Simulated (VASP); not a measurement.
Crystal: Y2Se.

```xyz
3
Lattice="5.3051 0.0000 0.0000 -2.6525 4.5943 0.0000 0.0000 0.0000 3.1538" Properties=species:S:1:pos:R:3 pbc="T T T"
Y     2.6525    1.5314    1.5769
Y     0.0000    3.0629    1.5769
Se    0.0000    0.0000    0.0000
```

The cell was generated, and may not be a known phase.

```yaml
Program: VASP 6.6.1
Task: relaxation of cell and atoms
Functional: PBE
Potentials_or_basis: VASP PAW PBE potentials, release 64 (Y_sv, Se)
Cutoff: 500 eV
k_mesh: 4 × 4 × 6
Occupations: gaussian, width 0.2 eV
Spin: no spin polarisation
```

At the start: pressure 1.5 GPa; volume 25.62 Å³/atom.

Task: How do energy, volume and symmetry change on relaxing?

Result: Over 8 steps the energy falls by 22.0 meV/atom and the volume is 26.00 Å³/atom (+1.5 %); space group P6/mmm (No. 191, to 0.1 Å) before and after.

Step by step:
```tsv
step	energy change (eV)	largest force (eV/Å)	pressure (GPa)	volume (Å³)
1	0.0000	0.0000	1.45	76.87
2	-0.0253	0.0000	0.02	79.47
3	-0.0293	0.0000	-0.93	81.48
4	-0.0500	0.0000	-1.22	81.44
5	-0.0519	0.0000	-1.29	81.42
6	-0.0654	0.0000	-0.16	78.32
7	-0.0654	0.0000	-0.11	78.19
8	-0.0660	0.0000	0.03	78.00
```

Final structure:
```
Y Se
1.0
     5.19343    0.00000    0.00000
    -2.59671    4.49764    0.00000
     0.00000    0.00000    3.33912
Y Se
2 1
Direct
  0.66667 0.33333 0.50000
  0.33333 0.66667 0.50000
  0.00000 0.00000 0.00000
```

Time and hardware: the PBE cell relaxation behind this (3 atoms in its input) took 1.8 min of wall time on one MPI rank of Intel Xeon 8481C. Command: `mpirun -np 1 vasp_std > vasp.out`. The host was shared, so the time is rough.
